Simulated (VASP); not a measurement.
Input of a VASP 6.6.1 run:

Contents of INCAR:

```
SYSTEM = TaSi3
ALGO = Normal
EDIFF = 1E-6
ENCUT = 400
GGA = PE
GGA_COMPAT = .FALSE.
ISIF = 2
ISMEAR = -1
ISYM = 0
LASPH = .TRUE.
LCHARG = .TRUE.
LELF = .TRUE.
LREAL = .FALSE.
LVHAR = .TRUE.
LWAVE = .FALSE.
NBANDS = 60
NELM = 120
PREC = Accurate
SIGMA = 0.1879
```

KPOINTS

```
Automatic mesh
0
Gamma
  1 1 1
  0.25 0.25 0.25
```

File POSCAR:

```
TaSi3
1.0
    6.4980500000      0.1502530000      0.2007460000
    0.1502530000      6.7111390000     -0.0846960000
    0.2007460000     -0.0846960000      6.3763750000
Si Ta
12 4
Direct
    0.4666473229      0.6900551799      0.3791134195
    0.3119017519      0.3000586833      0.6202619421
    0.8599209050      0.8468260710      0.6018840013
    0.2959335301      0.2066307706      0.1618225602
    0.8862114702      0.2462757903      1.0368021276
    0.5640774436      0.3472609448      0.9719325357
    0.6168924627      0.0090727449      0.1461036609
    1.1082700440      1.0391054551      0.8267219694
    0.8714807101      0.7612263368      0.0622738718
    0.2535978665      0.8297925019      0.1342172235
    0.5610457297      0.5689932838      0.6857563693
    0.8922762219      0.2652621897      0.6572636904
    0.0533916843      0.5424730945      0.3300935303
    0.6507443556      0.3337914331      0.3455534646
    0.1728968147      0.6597048351      0.7491866486
    0.5013596541      0.0400626407      0.7601863442
```

Potentials or basis: VASP PAW PBE potentials, release 64 (Si, Ta_pv).

Launch:

```console
$ cat potpaw_PBE.64/Si/POTCAR potpaw_PBE.64/Ta_pv/POTCAR > POTCAR
$ mpirun -np 1 vasp_std > vasp.out
```

(1) Estimate the largest force.

(2) Estimate the pressure.

## Answers

(1) 4.347 eV/Å.

(2) 1.5 GPa.

Caveat: the k points lie up to 0.99 Å⁻¹ apart, too coarse for converged energies, forces and pressures; the atoms stand as in a frame of molecular dynamics.

The PBE single point behind this (16 atoms in its input) needed 34 s of wall time on one MPI rank of Intel Xeon (Emerald Rapids). The host was shared, so the time is rough.
